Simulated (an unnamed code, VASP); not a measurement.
# Cs: VASP beside the unnamed code

```
Cs
1.0
     5.54035    0.00000    0.00000
    -2.77018    4.79809    0.00000
     0.00000    0.00000    8.96701
Cs
2
Direct
  0.33333 0.66667 0.25000
  0.66667 0.33333 0.75000
```

Change from the starting cell: volume scaled by 1.02.

Alike in both runs: task single point; functional PBE; k mesh 12 × 12 × 6; occupations fermi-dirac, width 0.05 eV; no spin polarisation.

|  | VASP | unnamed code |
| --- | --- | --- |
| version | VASP 6.6.1 | unnamed code |
| potentials or method | VASP PAW PBE potentials, release 64 (Cs_sv), cutoff 520 eV | all-electron LAPW, scalar-relativistic |

```tsv
	VASP	unnamed code	unnamed code less VASP
pressure (GPa)	0.0	0.0	+0.01
```

The unnamed code ran all-electron here, and VASP with PAW potentials.

Neither program's run includes spin-orbit coupling.

Time and hardware:

|  | VASP | unnamed code |
| --- | --- | --- |
| wall time | not given | 6.9 s |
| run on | 1 core | 1 thread |
| processor | Intel Xeon 8259CL | not recorded |
| launch command | `mpirun -np 1 vasp_std > vasp.out` | `dft run input.yaml --threads 1 --pin off --max-ram 2048MiB --backend cpu --events-out ev --progress --plain --runs-dir out` |

Each run was timed once on a host shared with other jobs, which can slow it. A time includes anything else that the run computed. The unnamed code was a development build.
